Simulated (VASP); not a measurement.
# ZrS2 (P-3m1) in VASP: a series of runs

Runs on ZrS2. Level: PBE. Tasks: single point.

Everything below comes from runs of VASP 6.6.1. Logs are shortened: lines on timing, memory, paths and dates and some standing lists are left out, and cuts for length are marked.

### Step 1. The cell of the first run

Symmetry: P-3m1, No. 164, trigonal system. The conventional cell has a = 3.691 Å, b = 3.691 Å, c = 6.041 Å, α = 90.00°, β = 90.00°, γ = 120.00°. Zr (site symmetry -3m) has 6 S at 2.57 Å within 3.4 Å. Within 3.4 Å of S (site symmetry 3m) lie 3 Zr at 2.57 Å.

### Step 2. Single point, PBE

INCAR

```
SYSTEM = ZrS2
ALGO = Normal
EDIFF = 1E-6
ENCUT = 500
GGA = PE
GGA_COMPAT = .False.
ISIF = 2
ISMEAR = 0
LASPH = .True.
LCHARG = .False.
LREAL = .False.
LWAVE = .False.
NBANDS = 19
NELM = 120
PREC = Accurate
SIGMA = 0.028000000000000004
```

KPOINTS

```
k-points
0
Gamma
  8 8 5
  0 0 0
```

POSCAR

```
ZrS2
1.0
    3.6913825498      0.0000000000      0.0000000000
   -1.8456912749      3.1968310632      0.0000000000
    0.0000000000      0.0000000000      6.0410770100
Zr S
1 2
Direct
    0.0000000000      0.0000000000      0.0000000000
    0.3333333333      0.6666666667      0.2379099700
    0.6666666667      0.3333333333      0.7620900300
```

Potentials or basis: VASP PAW PBE potentials, release 64 (Zr_sv, S).

Run with:

```bash
$ cat potpaw_PBE.64/Zr_sv/POTCAR potpaw_PBE.64/S/POTCAR > POTCAR
$ mpirun -np 1 vasp_std > vasp.out
```

OUTCAR:

```text
SYSTEM = ZrS2
   EDIFF = 1E-6
   ENCUT = 500
   GGA = PE
   ISIF = 2
   ISMEAR = 0
   LASPH = .True.
   LREAL = .False.
   NELM = 120
   PREC = Accurate

 ion  position               nearest neighbor table
   1  0.000  0.000  0.000-   2 2.57   3 2.57   2 2.57   3 2.57   3 2.57   2 2.57
   2  0.333  0.667  0.238-   1 2.57   1 2.57   1 2.57
   3  0.667  0.333  0.762-   1 2.57   1 2.57   1 2.57

  LATTYP: Found a hexagonal cell.
 ALAT       =     3.6913825498
 C/A-ratio  =     1.6365350728

  Lattice vectors:

 A1 = (   3.6913825498,   0.0000000000,   0.0000000000)
 A2 = (  -1.8456912749,   3.1968310632,   0.0000000000)
 A3 = (   0.0000000000,   0.0000000000,   6.0410770100)

Analysis of symmetry for initial positions (statically):
=====================================================================
 Subroutine PRICEL returns:
 Original cell was already a primitive cell.

 Routine SETGRP: Setting up the symmetry group for a
 hexagonal supercell.

 Subroutine GETGRP returns: Found 12 space group operations
 (whereof 12 operations were pure point group operations)
 out of a pool of 24 trial point group operations.

The static configuration has the point symmetry D_3d.

Analysis of symmetry for dynamics (positions and initial velocities):
=====================================================================
 Subroutine PRICEL returns:
 Original cell was already a primitive cell.

 Routine SETGRP: Setting up the symmetry group for a
 hexagonal supercell.

 Subroutine GETGRP returns: Found 12 space group operations
 (whereof 12 operations were pure point group operations)
 out of a pool of 24 trial point group operations.

The dynamic configuration has the point symmetry D_3d.

 Subroutine INISYM returns: Found 12 space group operations
 (whereof 12 operations are pure point group operations),
 and found     1 'primitive' translations

----------------------------------------------------------------------------------------

                                     Primitive cell

  volume of cell :      71.2891

  direct lattice vectors                    reciprocal lattice vectors
     3.691382550  0.000000000  0.000000000     0.270901210  0.156404887  0.000000000
    -1.845691275  3.196831063  0.000000000     0.000000000  0.312809773  0.000000000
     0.000000000  0.000000000  6.041077010     0.000000000  0.000000000  0.165533397

  length of vectors
     3.691382550  3.691382550  6.041077010     0.312809773  0.312809773  0.165533397

  position of ions in fractional coordinates (direct lattice)
     0.000000000  0.000000000  0.000000000
     0.333333333  0.666666667  0.237909970
     0.666666667  0.333333333  0.762090030

  ion indices of the primitive-cell ions
   primitive index   ion index
                 1           1
                 2           2
                 3           3

----------------------------------------------------------------------------------------

 KPOINTS: k-points

Automatic generation of k-mesh.
 Grid dimensions read from file:
 generate k-points for:    8    8    5

 Generating k-lattice:

  Cartesian coordinates                     Fractional coordinates (reciprocal lattice)
     0.033862651  0.019550611  0.000000000     0.125000000 -0.000000000  0.000000000
     0.000000000  0.039101222  0.000000000     0.000000000  0.125000000  0.000000000
     0.000000000  0.000000000  0.033106679     0.000000000  0.000000000  0.200000000

  Length of vectors
     0.039101222  0.039101222  0.033106679

  Shift w.r.t. Gamma in fractional coordinates (k-lattice)
     0.000000000  0.000000000  0.000000000

 Subroutine IBZKPT returns following result:
 ===========================================

 Found     40 irreducible k-points:

 Following reciprocal coordinates:
            Coordinates               Weight
  0.000000  0.000000  0.000000      1.000000
  0.125000  0.000000  0.000000      6.000000
  0.250000  0.000000  0.000000      6.000000
  0.375000  0.000000  0.000000      6.000000
  0.500000  0.000000  0.000000      3.000000
  0.125000  0.125000  0.000000      6.000000
[... 16 lines left out ...]
 -0.125000  0.500000  0.200000     12.000000
  0.250000  0.250000  0.200000     12.000000
 [... further k-points ...]
   k-points           NKPTS =     40   k-points in BZ     NKDIM =     40   number of bands    NBANDS=     19
   number of dos      NEDOS =    301   number of ions     NIONS =      3
   total plane-waves  NPLWV =  37632
   dimension x,y,z NGX =    28 NGY =   28 NGZ =   48
   dimension x,y,z NGXF=    56 NGYF=   56 NGZF=   96
   ions per type =               1   2
   NGX,Y,Z   is equivalent  to a cutoff of  12.61, 12.61, 13.21 a.u.
   NGXF,Y,Z  is equivalent  to a cutoff of  25.22, 25.22, 26.42 a.u.
 SYSTEM =  ZrS2
   PREC   = accura    normal or accurate (medium, high low for compatibility)
   ISTART =      0    job   : 0-new  1-cont  2-samecut
   ICHARG =      2    charge: 1-file 2-atom 10-const
   ISPIN  =      1    spin polarized calculation?
   LNONCOLLINEAR =      F non collinear calculations
   LSORBIT =      F    spin-orbit coupling
   LASPH  =      T    aspherical Exc in radial PAW
   ENCUT  =  500.0 eV  36.75 Ry    6.06 a.u.   6.73  6.73 11.01*2*pi/ulx,y,z
   NELM   =    120;   NELMIN=  2; NELMDL= -5     # of ELM steps
   EDIFF  = 0.1E-05   stopping-criterion for ELM
   LREAL  =      F    real-space projection
   EDIFFG = 0.1E-04   stopping-criterion for IOM
   NSW    =      0    number of steps for IOM
   IBRION =     -1    ionic relax: 0-MD 1-quasi-New 2-CG
   NFREE  =      0    steps in history (QN), initial steepest desc. (CG)
   ISIF   =      2    stress and relaxation
   ISYM   =      2    0-nonsym 1-usesym 2-fastsym
   POTIM  = 0.5000    time-step for ionic-motion
   TEBEG  =    0.0;   TEEND  =   0.0 temperature during run
   PSTRESS=    0.0 pullay stress
   NELECT =      24.0000    total number of electrons
   NUPDOWN=      -1.0000    fix difference up-down
   EMIN   =  10.00;   EMAX   =-10.00  energy-range for DOS
   EFERMI =   0.00;   METHOD = LEGACY
   ISMEAR =     0;   SIGMA  =   0.03  broadening in eV -4-tet -1-fermi 0-gaus
   EFERMI_NEDOS =   21; number of points for ismear=-14 and -15
   IALGO  =     38    algorithm
   IMIX   =      4    mixing-type and parameters
     AMIX     =   0.40;   BMIX     =  1.00
     AMIX_MAG =   1.60;   BMIX_MAG =  1.00
  volume/ion in A,a.u.               =      23.76       160.36
  Fermi-wavevector in a.u.,A,eV,Ry     =   1.138861  2.152136 17.646828  1.297005
  Thomas-Fermi vector in A             =   2.275565
   LORBIT       =      0    0 simple, 1 ext, 2 COOP (PROOUT), +10 PAW based schemes
   GGA     = PE    functional components
   LHFCALC =     F    Hartree Fock is set to
   AEXX    =    0.0000 exact exchange contribution
   IVDW    =     0    specifies the selected vdW correction
   LEPSILON=     F    determine dielectric tensor
   LRPA    =     F    only Hartree local field effects (RPA)
 non-spin polarized calculation
 Gauss-broadening in eV      SIGMA  =   0.03
  energy-cutoff  :      500.00
  volume of cell :       71.29
 maximum number of plane-waves:      1834
 NGX is ok and might be reduce to    28
   NGX = 13   NGY = 13   NGZ = 23

 number of electron      23.9999999 magnetization

 Free energy of the ion-electron system (eV)
  ---------------------------------------------------
  ext. energy  EPLUGINS =         0.00000000
  ---------------------------------------------------
  free energy    TOTEN  =       -21.42460368 eV

  energy without entropy =      -21.42460368  energy(sigma->0) =      -21.42460368

 E-fermi :   4.3956     XC(G=0):  -9.3232

 val. band max:        4.1133248229   @ k =   0.1250   0.0000   0.0000
 cond. band min:       5.1697491297   @ k =   0.5000   0.0000   0.4000
 fundamental gap:      1.0564243068
 Fermi energy:         4.3956215595

 k-point     1 :       0.0000    0.0000    0.0000
  band No.  band energies     occupation
      1     -44.8667      2.00000
      2     -22.9246      2.00000
      3     -22.7749      2.00000
      4     -22.7749      2.00000
      5      -8.4461      2.00000
      6      -7.0549      2.00000
[... 11 lines left out ...]
     18       9.8935      0.00000
     19      10.0216      0.00000

 k-point     2 :       0.1250    0.0000    0.0000
  band No.  band energies     occupation
      1     -44.8641      2.00000
      2     -22.9168      2.00000
      3     -22.8117      2.00000
      4     -22.7828      2.00000
      5      -8.2919      2.00000
      6      -7.0936      2.00000
[... 11 lines left out ...]
     18      10.5492      0.00000
     19      11.0664      0.00000

 k-point     3 :       0.2500    0.0000    0.0000
  band No.  band energies     occupation
      1     -44.8580      2.00000
      2     -22.9038      2.00000
      3     -22.8932      2.00000
      4     -22.8017      2.00000
      5      -7.9045      2.00000
      6      -7.1771      2.00000
[... 11 lines left out ...]
     18      11.6065      0.00000
     19      12.3601      0.00000

 k-point     4 :       0.3750    0.0000    0.0000
  band No.  band energies     occupation
      1     -44.8518      2.00000
      2     -22.9854      2.00000
      3     -22.8781      2.00000
      4     -22.8206      2.00000
      5      -7.5539      2.00000
      6      -7.1741      2.00000
[... 11 lines left out ...]
     18      11.4499      0.00000
     19      12.0513      0.00000

 k-point     5 :       0.5000    0.0000    0.0000
  band No.  band energies     occupation
      1     -44.8493      2.00000
      2     -23.0203      2.00000
      3     -22.8702      2.00000
      4     -22.8284      2.00000
      5      -7.4942      2.00000
      6      -7.0662      2.00000
[... 11 lines left out ...]
     18      10.8386      0.00000
     19      12.0621      0.00000
[... 334 lines left out ...]
      2     -22.9471      2.00000
      3     -22.8845      2.00000
      4     -22.8282      2.00000
      5      -7.6174      2.00000
      6      -7.2178      2.00000
[... 11 lines left out ...]
     18      12.1221      0.00000
     19      12.2247      0.00000

 k-point    22 :       0.3750    0.1250    0.2000
  band No.  band energies     occupation
      1     -44.8493      2.00000
      2     -23.0005      2.00000
      3     -22.8707      2.00000
      4     -22.8486      2.00000
      5      -7.4268      2.00000
      6      -7.1391      2.00000
[... 11 lines left out ...]
     18      11.1712      0.00000
     19      12.4338      0.00000

 k-point    23 :      -0.1250    0.5000    0.2000
  band No.  band energies     occupation
      1     -44.8493      2.00000
      2     -23.0005      2.00000
      3     -22.8707      2.00000
      4     -22.8486      2.00000
      5      -7.4759      2.00000
      6      -7.0807      2.00000
[... 11 lines left out ...]
     18      11.3453      0.00000
     19      12.0880      0.00000

 k-point    24 :       0.2500    0.2500    0.2000
  band No.  band energies     occupation
      1     -44.8493      2.00000
      2     -22.9726      2.00000
      3     -22.8801      2.00000
      4     -22.8679      2.00000
      5      -7.3238      2.00000
      6      -7.2448      2.00000
[... 11 lines left out ...]
     18      12.0591      0.00000
     19      12.7148      0.00000

 [... further k-points ...]
[... 5 lines left out ...]
  --------------------------------------------------------------------------------------
  -------------------------------------------------------------------------------------
  Total        0.0376314      0.0376314      0.5293774      0.0000000      0.0000000      0.0000000
  in kB        0.8457428      0.8457428     11.8974218      0.0000000      0.0000000      0.0000000
  external PRESSURE =       4.5296358 kB  Pullay stress =       0.0000000 kB

 VOLUME and BASIS-vectors are now :
 -----------------------------------------------------------------------------
  energy-cutoff  :      500.00
  volume of cell :       71.29
      direct lattice vectors                 reciprocal lattice vectors
     3.691382550  0.000000000  0.000000000     0.270901210  0.156404887  0.000000000
    -1.845691275  3.196831063  0.000000000     0.000000000  0.312809773  0.000000000
     0.000000000  0.000000000  6.041077010     0.000000000  0.000000000  0.165533397

 POSITION                                       TOTAL-FORCE (eV/Angst)
 -----------------------------------------------------------------------------------
      0.00000      0.00000      0.00000        -0.000000      0.000000      0.000000
     -0.00000      2.13122      1.43723         0.000000      0.000000      0.051431
      1.84569      1.06561      4.60384        -0.000000     -0.000000     -0.051431
 -----------------------------------------------------------------------------------
    total drift:                                0.000000      0.000000      0.000000

  FREE ENERGIE OF THE ION-ELECTRON SYSTEM (eV)
  ---------------------------------------------------
  free  energy   TOTEN  =       -21.4246036777 eV

  energy  without entropy=      -21.4246036777  energy(sigma->0) =      -21.42460368
```

Wall time 49 s (1 thread of Intel Xeon 6975P-C, shared host); peak memory 0.21 GiB.

What came out:

* Free energy: -21.4246 eV
* Pressure: 0.5 GPa
* Largest force: 0.051 eV/Å
* Band gap on the k mesh: 1.06 eV, indirect (least direct gap 1.64 eV)

Forces in eV/Å, atoms in the order of the input:
```
Zr   0.000  0.000  0.000
S    0.000  0.000  0.051
S    0.000  0.000 -0.051
```

Stress tensor (GPa, compression positive):
```
0.08 0.00 0.00
0.00 0.08 0.00
0.00 0.00 1.19
```

Caveat: this functional lacks dispersion, which binds the layers, so the pressure and a relaxed spacing across them are unreliable.

### Step 3. Single point, PBE

INCAR

```
SYSTEM = ZrS2
PREC = Accurate
ENCUT = 500
EDIFF = 1E-6
ISMEAR = 0
SIGMA = 0.011
LREAL = .FALSE.
LASPH = .TRUE.
NELM = 120
ALGO = Normal
ISIF = 2
LWAVE = .FALSE.
LCHARG = .FALSE.
GGA = PE
NBANDS = 19
GGA_COMPAT = .FALSE.
```

KPOINTS

```
regular mesh
0
G
  8 8 5
  0 0 0
```

POSCAR is that of step 2.

Potentials or basis: VASP PAW PBE potentials, release 64 (Zr_sv, S).

Run with:

```bash
$ cat potpaw_PBE.64/Zr_sv/POTCAR potpaw_PBE.64/S/POTCAR > POTCAR
$ mpirun -np 1 vasp_std > vasp.out
```

OUTCAR:

```text
SYSTEM = ZrS2
   PREC = Accurate
   ENCUT = 500
   EDIFF = 1E-6
   ISMEAR = 0
   LREAL = .FALSE.
   LASPH = .TRUE.
   NELM = 120
   ISIF = 2
   GGA = PE

 ion  position               nearest neighbor table
   1  0.000  0.000  0.000-   2 2.57   3 2.57   2 2.57   3 2.57   3 2.57   2 2.57
   2  0.333  0.667  0.238-   1 2.57   1 2.57   1 2.57
   3  0.667  0.333  0.762-   1 2.57   1 2.57   1 2.57

  LATTYP: Found a hexagonal cell.
 ALAT       =     3.6913825498
 C/A-ratio  =     1.6365350728

  Lattice vectors:

 A1 = (   3.6913825498,   0.0000000000,   0.0000000000)
 A2 = (  -1.8456912749,   3.1968310632,   0.0000000000)
 A3 = (   0.0000000000,   0.0000000000,   6.0410770100)

Analysis of symmetry for initial positions (statically):
=====================================================================
 Subroutine PRICEL returns:
 Original cell was already a primitive cell.

 Routine SETGRP: Setting up the symmetry group for a
 hexagonal supercell.

 Subroutine GETGRP returns: Found 12 space group operations
 (whereof 12 operations were pure point group operations)
 out of a pool of 24 trial point group operations.

The static configuration has the point symmetry D_3d.
[... 158 lines left out ...]
  ext. energy  EPLUGINS =         0.00000000
  ---------------------------------------------------
  free energy    TOTEN  =       -21.42460368 eV

  energy without entropy =      -21.42460368  energy(sigma->0) =      -21.42460368

 E-fermi :   4.2094     XC(G=0):  -9.3232

 val. band max:        4.1133248229   @ k =   0.1250   0.0000   0.0000
 cond. band min:       5.1697491297   @ k =   0.5000   0.0000   0.4000
 fundamental gap:      1.0564243068
 Fermi energy:         4.2094157877

 k-point     1 :       0.0000    0.0000    0.0000
  band No.  band energies     occupation
      1     -44.8667      2.00000
      2     -22.9246      2.00000
      3     -22.7749      2.00000
      4     -22.7749      2.00000
      5      -8.4461      2.00000
      6      -7.0549      2.00000
[... 505 lines left out ...]
      6      -7.2448      2.00000
[... 11 lines left out ...]
     18      12.0591      0.00000
     19      12.7148      0.00000

 [... further k-points ...]
[... 5 lines left out ...]
  --------------------------------------------------------------------------------------
  -------------------------------------------------------------------------------------
  Total        0.0376314      0.0376314      0.5293774      0.0000000      0.0000000      0.0000000
  in kB        0.8457428      0.8457428     11.8974217      0.0000000      0.0000000      0.0000000
  external PRESSURE =       4.5296358 kB  Pullay stress =       0.0000000 kB

 VOLUME and BASIS-vectors are now :
 -----------------------------------------------------------------------------
  energy-cutoff  :      500.00
  volume of cell :       71.29
      direct lattice vectors                 reciprocal lattice vectors
     3.691382550  0.000000000  0.000000000     0.270901210  0.156404887  0.000000000
    -1.845691275  3.196831063  0.000000000     0.000000000  0.312809773  0.000000000
     0.000000000  0.000000000  6.041077010     0.000000000  0.000000000  0.165533397

 POSITION                                       TOTAL-FORCE (eV/Angst)
 -----------------------------------------------------------------------------------
      0.00000      0.00000      0.00000         0.000000      0.000000      0.000000
     -0.00000      2.13122      1.43723         0.000000      0.000000      0.051431
      1.84569      1.06561      4.60384        -0.000000     -0.000000     -0.051431
 -----------------------------------------------------------------------------------
    total drift:                                0.000000      0.000000      0.000000

  FREE ENERGIE OF THE ION-ELECTRON SYSTEM (eV)
  ---------------------------------------------------
  free  energy   TOTEN  =       -21.4246036777 eV

  energy  without entropy=      -21.4246036777  energy(sigma->0) =      -21.42460368
```

Run time: 45 s. Hardware: 1 thread of Intel Xeon 6975P-C, shared host; peak memory 0.21 GiB.

What came out:

| Property | Result |
| --- | --- |
| Free energy | -21.4246 eV |
| Pressure | 0.5 GPa |
| Largest force | 0.051 eV/Å |
| Band gap on the k mesh | 1.06 eV, indirect (least direct gap 1.64 eV) |

Forces on the atoms (eV/Å):
```
Zr   0.000  0.000  0.000
S    0.000  0.000  0.051
S    0.000  0.000 -0.051
```

Caveat: this functional lacks dispersion, which binds the layers, so the pressure and a relaxed spacing across them are unreliable.

(Part 1 of 2 ends here.)
